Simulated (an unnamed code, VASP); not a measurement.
## ScIn3As in VASP and in the unnamed code

```
Sc In As
1.0
     1.95866    1.13083    9.83094
    -1.95866    1.13083    9.83094
     0.00000   -2.26166    9.83094
Sc In As
1 3 1
Direct
  0.00653 0.00653 0.00653
  0.78307 0.78307 0.78307
  0.59800 0.59800 0.59800
  0.19429 0.19429 0.19429
  0.38911 0.38911 0.38911
```

Alike in both runs: task single point; functional PBE; k mesh 6 × 6 × 6; occupations gaussian, width 0.1 eV; collinear spin.

```csv
,VASP,unnamed code
version,VASP 6.6.1,unnamed code
potentials or method,"VASP PAW PBE potentials, release 64 (Sc_sv, In_d, As)","scalar-relativistic, plane waves, PAW"
plane-wave cutoff (eV),520,420
valence electrons in the cell,55,65
```

The unnamed code gave:

```
gap on the k mesh at the Fermi level (eV)                     : none
pressure (GPa)                                                : 0.1
traceless stress, the component that is largest in VASP (GPa) : -0.19
rms of the force components (eV/Å)                            : 0.047
net moment per atom (μB)                                      : 0.00
```

Question: Which values does VASP return?

Answer: gap on the k mesh at the Fermi level (eV): none; pressure (GPa): 0.1; traceless stress, the component that is largest in VASP (GPa): -0.19; rms of the force components (eV/Å): 0.041; net moment per atom (μB): 0.00.

Atom by atom the forces differ by 0.009 eV/Å (rms over components). A gap of «none» marks a metal or a gap that the smearing closes. VASP's potentials hold 55 valence electrons a cell and the unnamed code's 65, so a difference there can come from the potentials and not from the codes. The unnamed code's warnings: seeded moment not kept.

How long it took:

- unnamed code: 100 s of wall time on 1 thread of an Intel Xeon at 2.5 GHz (Skylake/Cascade Lake), started by `dft run input.yaml --threads 1 --pin off --max-ram 2560MiB --backend cpu --events-out ev --progress --plain --runs-dir out`.

Each time is that of a single run on a shared host, so it is rough. A time includes anything else that the run computed. The unnamed code was a development build.
